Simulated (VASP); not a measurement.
Here is a VASP 6.6.1 calculation.

Contents of INCAR:

```
SYSTEM = SnO2
  PREC = Accurate
  ENCUT = 520
  EDIFF = 1E-6
  ISMEAR = 0
  SIGMA = 0.01
  LREAL = .False.
  LASPH = .True.
  NELM = 60
  ALGO = Normal
  ISIF = 2
  LWAVE = .False.
  LCHARG = .True.
  LELF = .True.
  LVHAR = .True.
  NBANDS = 35
```

File KPOINTS:

```
regular mesh
0
Gamma
  6 6 9
  0 0 0
```

File POSCAR:

```
SnO2
1.0
    4.7225949102      0.0000000000      0.0000000000
    0.0000000000      4.7225949102      0.0000000000
    0.0000000000      0.0000000000      3.1903588662
Sn O
2 4
Direct
    0.0000000000      0.0000000000      0.0000000000
    0.5000000000      0.5000000000      0.5000000000
    0.3060797779      0.3060797779      0.0000000000
    0.1939202221      0.8060797779      0.5000000000
    0.6939202221      0.6939202221      0.0000000000
    0.8060797779      0.1939202221      0.5000000000
```

Potentials or basis: VASP PAW LDA potentials, release 64 (Sn_d, O).

Launch:

```sh
$ cat potpaw_LDA.64/Sn_d/POTCAR potpaw_LDA.64/O/POTCAR > POTCAR
$ mpirun -np 1 vasp_std > vasp.out
```

Problem. Estimate the band gap on the k mesh.

Solution. 1.20 eV.

Problem. Estimate the pressure.

Solution. 1.1 GPa.

Stress tensor (GPa, compression positive):
```
0.91 0.00 0.00
0.00 0.91 0.00
0.00 0.00 1.38
```

Caveat: spin-orbit coupling is left out, which moves the levels of the heavy elements.

Timing: the LDA single point behind this (6 atoms in its input) needed 3.4 min of wall time on one MPI rank of virtual AMD Turin. The host was shared with other jobs.
